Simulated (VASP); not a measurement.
# Ge (P4_32_12) in VASP: single point with PBE

Aim: the single point of Ge with PBE.

Everything below comes from runs of VASP 6.6.1. Logs are shortened: lines on timing, memory, paths and dates and some standing lists are left out, and cuts for length are marked.

## Step 1: The cell of the first run

It takes space group P4_32_12 (No. 96, tetragonal). The conventional cell has a = 5.930 Å, b = 5.930 Å, c = 6.980 Å, α = 90.00°, β = 90.00°, γ = 90.00°. Ge (site symmetry 2) has 4 Ge at 2.49 to 2.50 Å within 3.3 Å. Ge (site symmetry 1) has 4 Ge at 2.49 to 2.52 Å within 3.3 Å.

## Step 2: Single point, PBE

File INCAR:

```
PREC = Accurate ; ENCUT = 520
EDIFF = 1E-6 ; ISMEAR = -1
SIGMA = 0.02 ; LREAL = False
LASPH = True ; NELM = 60
ALGO = Normal ; ISIF = 2
LWAVE = False ; LCHARG = False
GGA = PE ; NBANDS = 96
KPAR = 4
```

File KPOINTS:

```
regular mesh
0
Gamma
  8 8 7
```

File POSCAR:

```
Ge
1.0
    5.9300000000      0.0000000000      0.0000000000
    0.0000000000      5.9300000000      0.0000000000
    0.0000000000      0.0000000000      6.9800000000
Ge
12
Direct
    0.0898950499      0.0898950499      0.0000000000
    0.4101049501      0.5898950499      0.7500000000
    0.9101049501      0.9101049501      0.5000000000
    0.5898950499      0.4101049501      0.2500000000
    0.1723421976      0.3691194162      0.2595022720
    0.1308805838      0.6723421976      0.0095022720
    0.8276578024      0.6308805838      0.7595022720
    0.8691194162      0.3276578024      0.5095022720
    0.6723421976      0.1308805838     -0.0095022720
    0.6308805838      0.8276578024      0.2404977280
    0.3276578024      0.8691194162      0.4904977280
    0.3691194162      0.1723421976      0.7404977280
```

Potentials or basis: VASP PAW PBE potentials, release 64 (Ge_d).

Run with:

```
> cat potpaw_PBE.64/Ge_d/POTCAR > POTCAR
> mpirun -np 4 vasp_std > vasp.out
```

OUTCAR:

```text
PREC = Accurate
   ENCUT = 520
   EDIFF = 1E-6
   ISMEAR = -1
   LREAL = False
   LASPH = True
   NELM = 60
   ISIF = 2
   GGA = PE

 ion  position               nearest neighbor table
   1  0.090  0.090  0.000-   6 2.49   9 2.49   5 2.50  12 2.50
   2  0.410  0.590  0.750-   7 2.49  12 2.49  11 2.50   6 2.50
   3  0.910  0.910  0.500-   8 2.49  11 2.49  10 2.50   7 2.50
   4  0.590  0.410  0.250-   5 2.49  10 2.49   9 2.50   8 2.50
   5  0.172  0.369  0.260-   4 2.49   1 2.50   6 2.52   8 2.52
   6  0.131  0.672  0.010-   1 2.49   2 2.50   5 2.52   7 2.52
   7  0.828  0.631  0.760-   2 2.49   3 2.50   6 2.52   8 2.52
   8  0.869  0.328  0.510-   3 2.49   4 2.50   5 2.52   7 2.52
   9  0.672  0.131  0.990-   1 2.49   4 2.50  10 2.52  12 2.52
  10  0.631  0.828  0.240-   4 2.49   3 2.50   9 2.52  11 2.52
  11  0.328  0.869  0.490-   3 2.49   2 2.50  10 2.52  12 2.52
  12  0.369  0.172  0.740-   2 2.49   1 2.50   9 2.52  11 2.52

  LATTYP: Found a simple tetragonal cell.
 ALAT       =     5.9300000000
 C/A-ratio  =     1.1770657673

  Lattice vectors:

 A1 = (   5.9300000000,   0.0000000000,   0.0000000000)
 A2 = (   0.0000000000,   5.9300000000,   0.0000000000)
 A3 = (   0.0000000000,   0.0000000000,   6.9800000000)

Analysis of symmetry for initial positions (statically):
=====================================================================
 Subroutine PRICEL returns:
 Original cell was already a primitive cell.

 Routine SETGRP: Setting up the symmetry group for a
 simple tetragonal supercell.

 Subroutine GETGRP returns: Found  8 space group operations
 (whereof  2 operations were pure point group operations)
 out of a pool of 16 trial point group operations.

The static configuration has the point symmetry C_2 .
 The point group associated with its full space group is D_4 .

Analysis of symmetry for dynamics (positions and initial velocities):
=====================================================================
 Subroutine PRICEL returns:
 Original cell was already a primitive cell.

 Routine SETGRP: Setting up the symmetry group for a
 simple tetragonal supercell.

 Subroutine GETGRP returns: Found  8 space group operations
 (whereof  2 operations were pure point group operations)
 out of a pool of 16 trial point group operations.

The dynamic configuration has the point symmetry C_2 .
 The point group associated with its full space group is D_4 .

 Subroutine INISYM returns: Found  8 space group operations
 (whereof  2 operations are pure point group operations),
 and found     1 'primitive' translations

----------------------------------------------------------------------------------------

                                     Primitive cell

  volume of cell :     245.4510

  direct lattice vectors                    reciprocal lattice vectors
     5.930000000  0.000000000  0.000000000     0.168634064  0.000000000  0.000000000
     0.000000000  5.930000000  0.000000000     0.000000000  0.168634064  0.000000000
     0.000000000  0.000000000  6.980000000     0.000000000  0.000000000  0.143266476

  length of vectors
     5.930000000  5.930000000  6.980000000     0.168634064  0.168634064  0.143266476

  position of ions in fractional coordinates (direct lattice)
     0.089895050  0.089895050  0.000000000
     0.410104950  0.589895050  0.750000000
     0.910104950  0.910104950  0.500000000
     0.589895050  0.410104950  0.250000000
     0.172342198  0.369119416  0.259502272
     0.130880584  0.672342198  0.009502272
     0.827657802  0.630880584  0.759502272
     0.869119416  0.327657802  0.509502272
     0.672342198  0.130880584  0.990497728
     0.630880584  0.827657802  0.240497728
     0.327657802  0.869119416  0.490497728
     0.369119416  0.172342198  0.740497728

  ion indices of the primitive-cell ions
   primitive index   ion index
                 1           1
                 2           2
                 3           3
                 4           4
                 5           5
                 6           6
                 7           7
                 8           8
                 9           9
                10          10
                11          11
                12          12

----------------------------------------------------------------------------------------

 KPOINTS: regular mesh

Automatic generation of k-mesh.
 Grid dimensions read from file:
 generate k-points for:    8    8    7

 Generating k-lattice:

  Cartesian coordinates                     Fractional coordinates (reciprocal lattice)
     0.021079258  0.000000000  0.000000000     0.125000000  0.000000000  0.000000000
     0.000000000  0.021079258  0.000000000     0.000000000  0.125000000  0.000000000
     0.000000000  0.000000000  0.020466639     0.000000000  0.000000000  0.142857143

  Length of vectors
     0.021079258  0.021079258  0.020466639

  Shift w.r.t. Gamma in fractional coordinates (k-lattice)
     0.000000000  0.000000000  0.000000000

 Subroutine IBZKPT returns following result:
 ===========================================

 Found     60 irreducible k-points:

 Following reciprocal coordinates:
            Coordinates               Weight
  0.000000  0.000000  0.000000      1.000000
  0.125000  0.000000  0.000000      4.000000
  0.250000  0.000000  0.000000      4.000000
  0.375000  0.000000  0.000000      4.000000
  0.500000  0.000000  0.000000      2.000000
  0.125000  0.125000  0.000000      4.000000
[... 16 lines left out ...]
  0.375000  0.125000  0.142857     16.000000
  0.500000  0.125000  0.142857      8.000000
 [... further k-points ...]
   k-points           NKPTS =     60   k-points in BZ     NKDIM =     60   number of bands    NBANDS=     96
   number of dos      NEDOS =    301   number of ions     NIONS =     12
   total plane-waves  NPLWV = 124416
   dimension x,y,z NGX =    48 NGY =   48 NGZ =   54
   dimension x,y,z NGXF=    96 NGYF=   96 NGZF=  108
   ions per type =              12
   NGX,Y,Z   is equivalent  to a cutoff of  13.46, 13.46, 12.86 a.u.
   NGXF,Y,Z  is equivalent  to a cutoff of  26.91, 26.91, 25.72 a.u.
 SYSTEM =  unknown system
   PREC   = accura    normal or accurate (medium, high low for compatibility)
   ISTART =      0    job   : 0-new  1-cont  2-samecut
   ICHARG =      2    charge: 1-file 2-atom 10-const
   ISPIN  =      1    spin polarized calculation?
   LNONCOLLINEAR =      F non collinear calculations
   LSORBIT =      F    spin-orbit coupling
   LASPH  =      T    aspherical Exc in radial PAW
   ENCUT  =  520.0 eV  38.22 Ry    6.18 a.u.  11.03 11.03 12.98*2*pi/ulx,y,z
   NELM   =     60;   NELMIN=  2; NELMDL= -5     # of ELM steps
   EDIFF  = 0.1E-05   stopping-criterion for ELM
   LREAL  =      F    real-space projection
   EDIFFG = 0.1E-04   stopping-criterion for IOM
   NSW    =      0    number of steps for IOM
   IBRION =     -1    ionic relax: 0-MD 1-quasi-New 2-CG
   NFREE  =      0    steps in history (QN), initial steepest desc. (CG)
   ISIF   =      2    stress and relaxation
   ISYM   =      2    0-nonsym 1-usesym 2-fastsym
   POTIM  = 0.5000    time-step for ionic-motion
   TEBEG  =    0.0;   TEEND  =   0.0 temperature during run
   PSTRESS=    0.0 pullay stress
   NELECT =     168.0000    total number of electrons
   NUPDOWN=      -1.0000    fix difference up-down
   EMIN   =  10.00;   EMAX   =-10.00  energy-range for DOS
   EFERMI =   0.00;   METHOD = LEGACY
   ISMEAR =    -1;   SIGMA  =   0.02  broadening in eV -4-tet -1-fermi 0-gaus
   EFERMI_NEDOS =   21; number of points for ismear=-14 and -15
   IALGO  =     38    algorithm
   IMIX   =      4    mixing-type and parameters
     AMIX     =   0.40;   BMIX     =  1.00
     AMIX_MAG =   1.60;   BMIX_MAG =  1.00
  volume/ion in A,a.u.               =      20.45       138.03
  Fermi-wavevector in a.u.,A,eV,Ry     =   1.442745  2.726393 28.320716  2.081514
  Thomas-Fermi vector in A             =   2.561231
   LORBIT       =      0    0 simple, 1 ext, 2 COOP (PROOUT), +10 PAW based schemes
   GGA     = PE    functional components
   LHFCALC =     F    Hartree Fock is set to
   AEXX    =    0.0000 exact exchange contribution
   IVDW    =     0    specifies the selected vdW correction
   LEPSILON=     F    determine dielectric tensor
   LRPA    =     F    only Hartree local field effects (RPA)
 non-spin polarized calculation
  energy-cutoff  :      520.00
  volume of cell :      245.45
 maximum number of plane-waves:      6640
 NGX is ok and might be reduce to    48

 number of electron     167.9999998 magnetization

 Free energy of the ion-electron system (eV)
  ---------------------------------------------------
  ext. energy  EPLUGINS =         0.00000000
  ---------------------------------------------------
  free energy    TOTEN  =       -52.38866546 eV

  energy without entropy =      -52.38866544  energy(sigma->0) =      -52.38866545

 E-fermi :   5.6158     XC(G=0): -10.6565

 val. band max:        5.3221580315   @ k =   0.3750   0.3750   0.0000
 cond. band min:       5.8848822389   @ k =   0.3750   0.3750   0.0000
 fundamental gap:      0.5627242074
 Fermi energy:         5.6157628235

 k-point     1 :       0.0000    0.0000    0.0000
  band No.  band energies     occupation
      1     -19.0115      2.00000
      2     -18.9859      2.00000
      3     -18.9859      2.00000
      4     -18.9698      2.00000
      5     -18.9698      2.00000
      6     -18.9698      2.00000
[... 88 lines left out ...]
     95      10.1556      0.00000
     96      10.1556      0.00000

 k-point     2 :       0.1250    0.0000    0.0000
  band No.  band energies     occupation
      1     -19.0098      2.00000
      2     -18.9868      2.00000
      3     -18.9845      2.00000
      4     -18.9717      2.00000
      5     -18.9698      2.00000
      6     -18.9693      2.00000
[... 2266 lines left out ...]
     95       9.8471      0.00000
     96       9.8471      0.00000

 [... further k-points ...]

------------------------ aborting loop because EDIFF is reached ----------------------------------------

  FORCE on cell =-STRESS in cart. coord.  units (eV):
  Direction    XX          YY          ZZ          XY          YZ          ZX
  --------------------------------------------------------------------------------------
  -------------------------------------------------------------------------------------
  Total        4.7986201      4.7986201      3.8984001      0.0000000      0.0000000      0.0000000
  in kB       31.3229125     31.3229125     25.4467417      0.0000000      0.0000000      0.0000000
  external PRESSURE =      29.3641889 kB  Pullay stress =       0.0000000 kB

 VOLUME and BASIS-vectors are now :
 -----------------------------------------------------------------------------
  energy-cutoff  :      520.00
  volume of cell :      245.45
      direct lattice vectors                 reciprocal lattice vectors
     5.930000000  0.000000000  0.000000000     0.168634064  0.000000000  0.000000000
     0.000000000  5.930000000  0.000000000     0.000000000  0.168634064  0.000000000
     0.000000000  0.000000000  6.980000000     0.000000000  0.000000000  0.143266476

 POSITION                                       TOTAL-FORCE (eV/Angst)
 -----------------------------------------------------------------------------------
      0.53308      0.53308      0.00000        -0.000631     -0.000631      0.000000
      2.43192      3.49808      5.23500         0.000631     -0.000631      0.000000
      5.39692      5.39692      3.49000         0.000631      0.000631      0.000000
      3.49808      2.43192      1.74500        -0.000631      0.000631      0.000000
      1.02199      2.18888      1.81133         0.009524     -0.006294     -0.000653
      0.77612      3.98699      0.06633         0.006294      0.009524     -0.000653
      4.90801      3.74112      5.30133        -0.009524      0.006294     -0.000653
      5.15388      1.94301      3.55633        -0.006294     -0.009524     -0.000653
      3.98699      0.77612      6.91367         0.009524      0.006294      0.000653
      3.74112      4.90801      1.67867         0.006294     -0.009524      0.000653
      1.94301      5.15388      3.42367        -0.009524     -0.006294      0.000653
      2.18888      1.02199      5.16867        -0.006294      0.009524      0.000653
 -----------------------------------------------------------------------------------
    total drift:                               -0.000000      0.000000     -0.000000

  FREE ENERGIE OF THE ION-ELECTRON SYSTEM (eV)
  ---------------------------------------------------
  free  energy   TOTEN  =       -52.3886654612 eV

  energy  without entropy=      -52.3886654443  energy(sigma->0) =      -52.38866545
```

It took 9.2 min on 4 MPI ranks of Intel Xeon Platinum 8375C at 2.90GHz (Ice Lake), shared host; peak memory 0.96 GiB.

Results:

* Free energy: -52.3887 eV
* Pressure: 2.9 GPa
* Largest force: 0.011 eV/Å
* Band gap on the k mesh: 0.56 eV

Forces in eV/Å, atoms in the order of the input:
```
Ge  -0.001 -0.001  0.000
Ge   0.001 -0.001  0.000
Ge   0.001  0.001  0.000
Ge  -0.001  0.001  0.000
Ge   0.010 -0.006 -0.001
Ge   0.006  0.010 -0.001
Ge  -0.010  0.006 -0.001
Ge  -0.006 -0.010 -0.001
Ge   0.010  0.006  0.001
Ge   0.006 -0.010  0.001
Ge  -0.010 -0.006  0.001
Ge  -0.006  0.010  0.001
```

Levels at points of the mesh, in eV from the valence-band top:
```tsv
k point	band 80	band 81	band 82	band 83	band 84	band 85	band 86	band 87	band 88	band 89
(0.00, 0.00, 0.00)	-1.69	-1.02	-0.97	-0.97	-0.21	1.45	1.73	1.73	2.56	3.22
(0.50, 0.00, 0.00)	-1.78	-0.54	-0.54	-0.04	-0.04	1.20	1.20	2.26	2.26	2.56
(0.50, 0.50, 0.00)	-1.05	-0.29	-0.29	-0.06	-0.06	1.18	1.18	1.62	1.62	1.89
```

A k mesh can miss the band edges.
